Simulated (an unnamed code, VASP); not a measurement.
**Two plane-wave programs on Ti**

```
CELL_PARAMETERS angstrom
0.00000 2.03000 2.03000
2.03000 0.00000 2.03000
2.03000 2.03000 0.00000
ATOMIC_POSITIONS crystal
Ti 0.00000 0.00000 0.00000
```

Alike in both runs: functional PBEsol-based screened hybrid with a share of 0.25 of exact exchange and HFSCREEN = 0.207; k mesh 6 × 6 × 6; occupations fermi-dirac, width 0.05 eV; no spin polarisation.

|  | VASP | unnamed code |
| --- | --- | --- |
| version | VASP 6.6.1 | unnamed code |
| potentials or method | VASP PAW PBE potentials, release 64 (Ti_sv) | unnamed-code PAW |
| plane-wave cutoff (eV) | 520 | 420 |
| valence electrons in the cell | 12 | 12 |
| task | single point | band structure |

```tsv
	VASP	unnamed code	unnamed code less VASP
gap on the k mesh at the Fermi level (eV)	none	none	-
pressure (GPa)	0.1	0.7	+0.53
```

VASP's potentials were made for PBE, not for PBEsol-based screened hybrid. A gap of «none» marks a metal or a gap that the smearing closes.

The k mesh is coarse, so the values compare programs but aren't converged.

Run times:

|  | VASP | unnamed code |
| --- | --- | --- |
| wall time | not given | 28 s |
| run on | 1 core | 2 threads |
| processor | Intel Xeon Platinum 8259CL (Skylake/Cascade Lake) | AMD EPYC 7R13 (Zen 3) |
| GPUs | none | 1 NVIDIA H100 GPU |
| launch command | `mpirun -np 1 vasp_std > vasp.out` | not recorded |

Each run was timed once on a host shared with other jobs, which can slow it. A time includes anything else that the run computed. The unnamed code was a development build. These times show the scale of the cost.
